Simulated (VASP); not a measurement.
# InP (F-43m) in VASP: single point with PBEsol

Aim: the single point of InP with PBEsol.

All numbers are computed with VASP 6.6.1; they aren't measurements. Logs are shortened: lines on timing, memory, paths and dates and some standing lists are left out, and cuts for length are marked.

### 1 The cell of the first run

It takes space group F-43m (No. 216, cubic). Conventional cell: a = 5.960 Å, b = 5.960 Å, c = 5.960 Å, α = 90.00°, β = 90.00°, γ = 90.00°. Within 3.4 Å of In (site symmetry -43m) lie 4 P at 2.58 Å. P (site symmetry -43m) has 4 In at 2.58 Å within 3.4 Å.

### 2 Single point, PBEsol

The input, INCAR:

```
SYSTEM = InP
  ALGO = Normal
  EDIFF = 1E-6
  ENCUT = 500
  GGA = PS
  GGA_COMPAT = .FALSE.
  ISIF = 2
  ISMEAR = 1
  LASPH = .TRUE.
  LCHARG = .FALSE.
  LREAL = .FALSE.
  LWAVE = .FALSE.
  NBANDS = 16
  NELM = 120
  PREC = Accurate
  SIGMA = 0.02
```

The input, KPOINTS:

```
k-points
0
G
  10 10 10
  0 0 0
```

The input, POSCAR:

```
InP
1.0
    0.0000000000      2.9798940532      2.9798940532
    2.9798940532      0.0000000000      2.9798940532
    2.9798940532      2.9798940532      0.0000000000
In P
1 1
Direct
    0.0000000000      0.0000000000      0.0000000000
    0.7500000000      0.7500000000      0.7500000000
```

Potentials or basis: VASP PAW PBE potentials, release 64 (In_d, P).

Launch:

```bash
> cat potpaw_PBE.64/In_d/POTCAR potpaw_PBE.64/P/POTCAR > POTCAR
> mpirun -np 1 vasp_std > vasp.out
```

OUTCAR:

```text
SYSTEM = InP
   EDIFF = 1E-6
   ENCUT = 500
   GGA = PS
   ISIF = 2
   ISMEAR = 1
   LASPH = .TRUE.
   LREAL = .FALSE.
   NELM = 120
   PREC = Accurate

 ion  position               nearest neighbor table
   1  0.000  0.000  0.000-   2 2.58   2 2.58   2 2.58   2 2.58
   2  0.750  0.750  0.750-   1 2.58   1 2.58   1 2.58   1 2.58

  LATTYP: Found a face centered cubic cell.
 ALAT       =     5.9597881064

  Lattice vectors:

 A1 = (   0.0000000000,   2.9798940532,   2.9798940532)
 A2 = (   2.9798940532,   0.0000000000,   2.9798940532)
 A3 = (   2.9798940532,   2.9798940532,   0.0000000000)

Analysis of symmetry for initial positions (statically):
=====================================================================
 Subroutine PRICEL returns:
 Original cell was already a primitive cell.

 Routine SETGRP: Setting up the symmetry group for a
 face centered cubic supercell.

 Subroutine GETGRP returns: Found 24 space group operations
 (whereof 24 operations were pure point group operations)
 out of a pool of 48 trial point group operations.

The static configuration has the point symmetry T_d .

Analysis of symmetry for dynamics (positions and initial velocities):
=====================================================================
 Subroutine PRICEL returns:
 Original cell was already a primitive cell.

 Routine SETGRP: Setting up the symmetry group for a
 face centered cubic supercell.

 Subroutine GETGRP returns: Found 24 space group operations
 (whereof 24 operations were pure point group operations)
 out of a pool of 48 trial point group operations.

The dynamic configuration has the point symmetry T_d .

 Subroutine INISYM returns: Found 24 space group operations
 (whereof 24 operations are pure point group operations),
 and found     1 'primitive' translations

----------------------------------------------------------------------------------------

                                     Primitive cell

  volume of cell :      52.9215

  direct lattice vectors                    reciprocal lattice vectors
     0.000000000  2.979894053  2.979894053    -0.167791200  0.167791200  0.167791200
     2.979894053  0.000000000  2.979894053     0.167791200 -0.167791200  0.167791200
     2.979894053  2.979894053  0.000000000     0.167791200  0.167791200 -0.167791200

  length of vectors
     4.214206584  4.214206584  4.214206584     0.290622884  0.290622884  0.290622884

  position of ions in fractional coordinates (direct lattice)
     0.000000000  0.000000000  0.000000000
     0.750000000  0.750000000  0.750000000

  ion indices of the primitive-cell ions
   primitive index   ion index
                 1           1
                 2           2

----------------------------------------------------------------------------------------

 KPOINTS: k-points

Automatic generation of k-mesh.
 Grid dimensions read from file:
 generate k-points for:   10   10   10

 Generating k-lattice:

  Cartesian coordinates                     Fractional coordinates (reciprocal lattice)
    -0.016779120  0.016779120  0.016779120     0.100000000  0.000000000  0.000000000
     0.016779120 -0.016779120  0.016779120     0.000000000  0.100000000  0.000000000
     0.016779120  0.016779120 -0.016779120     0.000000000  0.000000000  0.100000000

  Length of vectors
     0.029062288  0.029062288  0.029062288

  Shift w.r.t. Gamma in fractional coordinates (k-lattice)
     0.000000000  0.000000000  0.000000000

 Subroutine IBZKPT returns following result:
 ===========================================

 Found     47 irreducible k-points:

 Following reciprocal coordinates:
            Coordinates               Weight
  0.000000  0.000000  0.000000      1.000000
  0.100000  0.000000  0.000000      8.000000
  0.200000  0.000000  0.000000      8.000000
  0.300000  0.000000  0.000000      8.000000
  0.400000  0.000000  0.000000      8.000000
  0.500000  0.000000  0.000000      4.000000
[... 16 lines left out ...]
  0.300000  0.300000  0.000000      6.000000
  0.400000  0.300000  0.000000     24.000000
 [... further k-points ...]
   k-points           NKPTS =     47   k-points in BZ     NKDIM =     47   number of bands    NBANDS=     16
   number of dos      NEDOS =    301   number of ions     NIONS =      2
   total plane-waves  NPLWV =  32768
   dimension x,y,z NGX =    32 NGY =   32 NGZ =   32
   dimension x,y,z NGXF=    64 NGYF=   64 NGZF=   64
   ions per type =               1   1
   NGX,Y,Z   is equivalent  to a cutoff of  12.62, 12.62, 12.62 a.u.
   NGXF,Y,Z  is equivalent  to a cutoff of  25.25, 25.25, 25.25 a.u.
 SYSTEM =  InP
   PREC   = accura    normal or accurate (medium, high low for compatibility)
   ISTART =      0    job   : 0-new  1-cont  2-samecut
   ICHARG =      2    charge: 1-file 2-atom 10-const
   ISPIN  =      1    spin polarized calculation?
   LNONCOLLINEAR =      F non collinear calculations
   LSORBIT =      F    spin-orbit coupling
   LASPH  =      T    aspherical Exc in radial PAW
   ENCUT  =  500.0 eV  36.75 Ry    6.06 a.u.   7.68  7.68  7.68*2*pi/ulx,y,z
   NELM   =    120;   NELMIN=  2; NELMDL= -5     # of ELM steps
   EDIFF  = 0.1E-05   stopping-criterion for ELM
   LREAL  =      F    real-space projection
   EDIFFG = 0.1E-04   stopping-criterion for IOM
   NSW    =      0    number of steps for IOM
   IBRION =     -1    ionic relax: 0-MD 1-quasi-New 2-CG
   NFREE  =      0    steps in history (QN), initial steepest desc. (CG)
   ISIF   =      2    stress and relaxation
   ISYM   =      2    0-nonsym 1-usesym 2-fastsym
   POTIM  = 0.5000    time-step for ionic-motion
   TEBEG  =    0.0;   TEEND  =   0.0 temperature during run
   PSTRESS=    0.0 pullay stress
   NELECT =      18.0000    total number of electrons
   NUPDOWN=      -1.0000    fix difference up-down
   EMIN   =  10.00;   EMAX   =-10.00  energy-range for DOS
   EFERMI =   0.00;   METHOD = LEGACY
   ISMEAR =     1;   SIGMA  =   0.02  broadening in eV -4-tet -1-fermi 0-gaus
   EFERMI_NEDOS =   21; number of points for ismear=-14 and -15
   IALGO  =     38    algorithm
   IMIX   =      4    mixing-type and parameters
     AMIX     =   0.40;   BMIX     =  1.00
     AMIX_MAG =   1.60;   BMIX_MAG =  1.00
  volume/ion in A,a.u.               =      26.46       178.57
  Fermi-wavevector in a.u.,A,eV,Ry     =   1.142760  2.159502 17.767839  1.305899
  Thomas-Fermi vector in A             =   2.279457
   LORBIT       =      0    0 simple, 1 ext, 2 COOP (PROOUT), +10 PAW based schemes
   GGA     = PS    functional components
   LHFCALC =     F    Hartree Fock is set to
   AEXX    =    0.0000 exact exchange contribution
   IVDW    =     0    specifies the selected vdW correction
   LEPSILON=     F    determine dielectric tensor
   LRPA    =     F    only Hartree local field effects (RPA)
 non-spin polarized calculation
 Methfessel and Paxton  Order N= 1 SIGMA  =   0.02
  energy-cutoff  :      500.00
  volume of cell :       52.92
 maximum number of plane-waves:      1363
   NGX = 15   NGY = 15   NGZ = 15

 number of electron      18.0000005 magnetization

 Free energy of the ion-electron system (eV)
  ---------------------------------------------------
  ext. energy  EPLUGINS =         0.00000000
  ---------------------------------------------------
  free energy    TOTEN  =        -9.13980372 eV

  energy without entropy =       -9.13980720  energy(sigma->0) =       -9.13980488

 E-fermi :   4.5736     XC(G=0):  -9.2603

 val. band max:        4.5567707680   @ k =   0.0000   0.0000   0.0000
 cond. band min:       4.9027425651   @ k =   0.0000   0.0000   0.0000
 fundamental gap:      0.3459717971
 Fermi energy:         4.5736082484

 k-point     1 :       0.0000    0.0000    0.0000
  band No.  band energies     occupation
      1      -9.4970      2.00000
      2      -9.4970      2.00000
      3      -9.4970      2.00000
      4      -9.3661      2.00000
      5      -9.3661      2.00000
      6      -6.6568      2.00000
[... 8 lines left out ...]
     15      13.9036      0.00000
     16      13.9036      0.00000

 k-point     2 :       0.1000    0.0000    0.0000
  band No.  band energies     occupation
      1      -9.5072      2.00000
      2      -9.4928      2.00000
      3      -9.4928      2.00000
      4      -9.3660      2.00000
      5      -9.3660      2.00000
      6      -6.5499      2.00000
[... 8 lines left out ...]
     15      13.4093      0.00000
     16      13.4093      0.00000

 k-point     3 :       0.2000    0.0000    0.0000
  band No.  band energies     occupation
      1      -9.5330      2.00000
      2      -9.4826      2.00000
      3      -9.4826      2.00000
      4      -9.3651      2.00000
      5      -9.3651      2.00000
      6      -6.2427      2.00000
[... 8 lines left out ...]
     15      12.9931      0.00000
     16      13.6066      0.00000

 k-point     4 :       0.3000    0.0000    0.0000
  band No.  band energies     occupation
      1      -9.5637      2.00000
      2      -9.4721      2.00000
      3      -9.4721      2.00000
      4      -9.3618      2.00000
      5      -9.3618      2.00000
      6      -5.7846      2.00000
[... 8 lines left out ...]
     15      13.2635      0.00000
     16      13.2635      0.00000
[... 324 lines left out ...]
 k-point    22 :      -0.2000    0.2000    0.0000
  band No.  band energies     occupation
      1      -9.5727      2.00000
      2      -9.4652      2.00000
      3      -9.4638      2.00000
      4      -9.3700      2.00000
      5      -9.3588      2.00000
      6      -5.6287      2.00000
[... 8 lines left out ...]
     15      14.5351      0.00000
     16      15.4932      0.00000

 k-point    23 :       0.3000    0.3000    0.0000
  band No.  band energies     occupation
      1      -9.6068      2.00000
      2      -9.4395      2.00000
      3      -9.4395      2.00000
      4      -9.3924      2.00000
      5      -9.3465      2.00000
      6      -5.4906      2.00000
[... 8 lines left out ...]
     15      14.6712      0.00000
     16      16.9679      0.00000

 k-point    24 :       0.4000    0.3000    0.0000
  band No.  band energies     occupation
      1      -9.6237      2.00000
      2      -9.4317      2.00000
      3      -9.4289      2.00000
      4      -9.3954      2.00000
      5      -9.3434      2.00000
      6      -5.1041      2.00000
[... 8 lines left out ...]
     15      15.0768      0.00000
     16      16.8753      0.00000

 [... further k-points ...]
[... 5 lines left out ...]
  --------------------------------------------------------------------------------------
  -------------------------------------------------------------------------------------
  Total       -0.8296877     -0.8296877     -0.8296877      0.0000000      0.0000000      0.0000000
  in kB      -25.1184469    -25.1184469    -25.1184469      0.0000000      0.0000000      0.0000000
  external PRESSURE =     -25.1184469 kB  Pullay stress =       0.0000000 kB

 VOLUME and BASIS-vectors are now :
 -----------------------------------------------------------------------------
  energy-cutoff  :      500.00
  volume of cell :       52.92
      direct lattice vectors                 reciprocal lattice vectors
     0.000000000  2.979894053  2.979894053    -0.167791200  0.167791200  0.167791200
     2.979894053  0.000000000  2.979894053     0.167791200 -0.167791200  0.167791200
     2.979894053  2.979894053  0.000000000     0.167791200  0.167791200 -0.167791200

 POSITION                                       TOTAL-FORCE (eV/Angst)
 -----------------------------------------------------------------------------------
      0.00000      0.00000      0.00000         0.000000      0.000000     -0.000000
      4.46984      4.46984      4.46984        -0.000000     -0.000000      0.000000
 -----------------------------------------------------------------------------------
    total drift:                                0.000000      0.000000      0.000000

  FREE ENERGIE OF THE ION-ELECTRON SYSTEM (eV)
  ---------------------------------------------------
  free  energy   TOTEN  =        -9.1398037187 eV

  energy  without entropy=       -9.1398071974  energy(sigma->0) =       -9.13980488
```

Wall time 27 s (1 thread of Intel Xeon (Emerald Rapids), shared host); peak memory 0.19 GiB.

What came out:

```yaml
Free_energy: -9.1398 eV
Pressure: -2.5 GPa
Band_gap_on_the_k_mesh: 0.35 eV
```

Levels at points of the mesh, in eV from the valence-band top:
| k point | band 5 | band 6 | band 7 | band 8 | band 9 | band 10 | band 11 | band 12 | band 13 | band 14 |
| --- | --- | --- | --- | --- | --- | --- | --- | --- | --- | --- |
| (0.00, 0.00, 0.00) | -13.92 | -11.21 | 0.00 | 0.00 | 0.00 | 0.35 | 4.02 | 4.02 | 4.02 | 8.13 |
| (0.50, 0.00, 0.00) | -13.91 | -9.63 | -5.54 | -0.91 | -0.91 | 1.28 | 4.73 | 4.73 | 6.85 | 9.09 |
| (0.50, 0.50, 0.00) | -13.89 | -9.02 | -5.60 | -2.19 | -2.19 | 1.72 | 2.17 | 8.79 | 9.19 | 9.19 |

Caveat: semilocal functionals underestimate gaps, and a narrow one can read as zero; the PAW data sets were made with another functional, which shifts forces and pressure a little; spin-orbit coupling is left out, which moves the levels of the heavy elements.
